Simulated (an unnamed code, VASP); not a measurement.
## One calculation of Sb2Se3, two programs

Contents of POSCAR:

```
Sb2Se3
1.0
   11.7700000000      0.0000000000      0.0000000000
    0.0000000000      3.9620000000      0.0000000000
    0.0000000000      0.0000000000     11.6200000000
Sb Se
8 12
Direct
    0.0255713862      0.2500000000      0.3283515958
    0.9744286138      0.7500000000      0.6716484042
    0.4744286138      0.7500000000      0.8283515958
    0.5255713862      0.2500000000      0.1716484042
    0.1487816590      0.7500000000      0.0390513241
    0.8512183410      0.2500000000      0.9609486759
    0.3512183410      0.2500000000      0.5390513241
    0.6487816590      0.7500000000      0.4609486759
    0.0553799236      0.2500000000      0.8689416084
    0.9446200764      0.7500000000      0.1310583916
    0.4446200764      0.7500000000      0.3689416084
    0.5553799236      0.2500000000      0.6310583916
    0.1289032051      0.7500000000      0.4474976076
    0.8710967949      0.2500000000      0.5525023924
    0.3710967949      0.2500000000      0.9474976076
    0.6289032051      0.7500000000      0.0525023924
    0.2151608053      0.2500000000      0.1957504163
    0.7848391947      0.7500000000      0.8042495837
    0.2848391947      0.7500000000      0.6957504163
    0.7151608053      0.2500000000      0.3042495837
```

Contents of INCAR.step1:

```
PREC = Accurate ; ENCUT = 440
ISMEAR = -1 ; SIGMA = 0.02
LREAL = F ; LASPH = T
NELM = 120 ; NBANDS = 72
GGA = PE ; ALGO = Normal
EDIFF = 1E-5 ; LWAVE = T
LCHARG = F ; GGA_COMPAT = F
```

INCAR.step2

```
PREC = Accurate ; ENCUT = 440
EDIFF = 1E-7 ; ISMEAR = -1
SIGMA = 0.02 ; LREAL = F
LASPH = T ; NELM = 120
ALGO = Normal ; ISIF = 2
LWAVE = F ; LCHARG = F
METAGGA = R2SCAN ; LMIXTAU = T
LEFG = T ; NBANDS = 72
ISTART = 1 ; GGA_COMPAT = F
```

File KPOINTS:

```
Automatic mesh
0
Gamma
  3 7 3
```

Input for the unnamed code:

```yaml
crystal:
  lattice:
    - [11.77, 0.0, 0.0]
    - [0.0, 3.962, 0.0]
    - [0.0, 0.0, 11.62]
  atoms:
    - { symbol: Sb, position: [0.0255713862, 0.25, 0.3283515958] }
    - { symbol: Sb, position: [0.9744286138, 0.75, 0.6716484042] }
    - { symbol: Sb, position: [0.4744286138, 0.75, 0.8283515958] }
    - { symbol: Sb, position: [0.5255713862, 0.25, 0.1716484042] }
    - { symbol: Sb, position: [0.148781659, 0.75, 0.0390513241] }
    - { symbol: Sb, position: [0.851218341, 0.25, 0.9609486759] }
    - { symbol: Sb, position: [0.351218341, 0.25, 0.5390513241] }
    - { symbol: Sb, position: [0.648781659, 0.75, 0.4609486759] }
    - { symbol: Se, position: [0.0553799236, 0.25, 0.8689416084] }
    - { symbol: Se, position: [0.9446200764, 0.75, 0.1310583916] }
    - { symbol: Se, position: [0.4446200764, 0.75, 0.3689416084] }
    - { symbol: Se, position: [0.5553799236, 0.25, 0.6310583916] }
    - { symbol: Se, position: [0.1289032051, 0.75, 0.4474976076] }
    - { symbol: Se, position: [0.8710967949, 0.25, 0.5525023924] }
    - { symbol: Se, position: [0.3710967949, 0.25, 0.9474976076] }
    - { symbol: Se, position: [0.6289032051, 0.75, 0.0525023924] }
    - { symbol: Se, position: [0.2151608053, 0.25, 0.1957504163] }
    - { symbol: Se, position: [0.7848391947, 0.75, 0.8042495837] }
    - { symbol: Se, position: [0.2848391947, 0.75, 0.6957504163] }
    - { symbol: Se, position: [0.7151608053, 0.25, 0.3042495837] }
kpoints:
  mp_grid: { grid: [3, 7, 3] }
scf:
  occupations: { method: fermi_dirac, width: 0.02 }
hamiltonian:
  xc: r2scan
  pseudopotentials: { kind: paw }
output:
  forces: true
  stress: true
  populations: true
  efg: { quadrupole_moments_barn: { Sb: -0.543 }, contact_densities: true }
```

Alike in both runs: task electric field gradients; functional r2SCAN; k mesh 3 × 7 × 3; occupations fermi-dirac, width 0.02 eV; no spin polarisation.

```csv
,VASP,unnamed code
version,VASP 6.6.1,unnamed code
potentials or method,"VASP PAW PBE potentials, release 64 (Sb, Se)","plane-wave PAW, scalar-relativistic"
plane-wave cutoff (eV),440,500
valence electrons in the cell,112,312
```

The unnamed code gave:

```
gap on the k mesh at the Fermi level (eV)                     : 1.12
pressure (GPa)                                                : 0.7
traceless stress, the component that is largest in VASP (GPa) : -0.45
rms of the force components (eV/Å)                            : 0.156
size of Vzz on the site where it differs most (V/Å²)          : 277.8
```

Question: Estimate VASP's values.

Answer: gap on the k mesh at the Fermi level (eV): 1.11; pressure (GPa): 0.6; traceless stress, the component that is largest in VASP (GPa): -0.47; rms of the force components (eV/Å): 0.141; size of Vzz on the site where it differs most (V/Å²): 267.5.

VASP's potentials were made for PBE, not for r2SCAN. Atom by atom the forces differ by 0.016 eV/Å (rms over components). With one functional, cell and mesh, what is left measures potentials, basis and numerics. VASP's potentials hold 112 valence electrons a cell and the unnamed code's 312, so a difference there can come from the potentials and not from the codes.

Spin-orbit coupling is off throughout.

Time and hardware:

|  | unnamed code | VASP |
| --- | --- | --- |
| wall time | 93 s | not given |
| run on | 2 threads | 1 core |
| processor | Intel Xeon Platinum 8488C (Sapphire Rapids) | AMD EPYC 9R45 (Zen 5) |
| launch command | `dft run input.yaml --threads 2 --pin off --max-ram 5120MiB --backend cpu --events-out ev --progress --plain --runs-dir out` | `mpirun -np 1 vasp_std > vasp.out` |

Each run was timed once on a host shared with other jobs, which can slow it. A time includes anything else that the run computed. The unnamed code was a development build. These times show the scale of the cost.
